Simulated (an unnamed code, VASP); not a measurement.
# Pb in VASP and in the unnamed code

```xyz
2
Lattice="0.0000 3.2376 3.2376 3.2376 0.0000 3.2376 3.2376 3.2376 0.0000" Properties=species:S:1:pos:R:3 pbc="T T T"
Pb    3.2376    3.2376    3.2376
Pb    4.8564    4.8564    4.8564
```

Alike in both runs: task relaxation of cell and atoms; functional PBEsol; k mesh 6 × 6 × 6; occupations gaussian, width 0.1 eV; no spin polarisation.

|  | VASP | unnamed code |
| --- | --- | --- |
| version | VASP 6.6.1 | unnamed code |
| potentials or method | VASP PAW PBE potentials, release 64 (Pb_d), cutoff 600 eV | scalar-relativistic, plane waves, PAW |
| valence electrons in the cell | 28 | 28 |

|  | VASP | unnamed code | unnamed code less VASP |
| --- | --- | --- | --- |
| gap on the k mesh at the Fermi level, each at its own relaxed structure (eV) | none | none | - |
| relaxed volume (Å³/atom) | 41.20 | 41.30 | +0.097 |
| relaxed cell length with the largest relative difference (Å) | 4.885 | 4.888 | +0.0038 |

VASP's potentials were made for PBE, not for PBEsol. A gap of «none» marks a metal or a gap that the smearing closes.

Spin-orbit coupling is off throughout. Noted on VASP's run: the volume moved by over 15 %.

How long it took:

|  | VASP | unnamed code |
| --- | --- | --- |
| wall time | not given | 13 s |
| run on | 1 core | 1 thread |
| processor | Intel Xeon 6975P-C (Granite Rapids) | Intel Xeon Platinum 8259CL (Skylake/Cascade Lake) |
| launch command | `mpirun -np 1 vasp_std > vasp.out` | `dft run input.yaml --threads 1 --pin off --max-ram 2560MiB --backend cpu --events-out ev --progress --plain --runs-dir out` |

Each run was timed once on a shared host, so it is rough. The unnamed code's time covers its whole relaxation, of 5 steps. The unnamed code was a development build. These times show the scale of the cost.
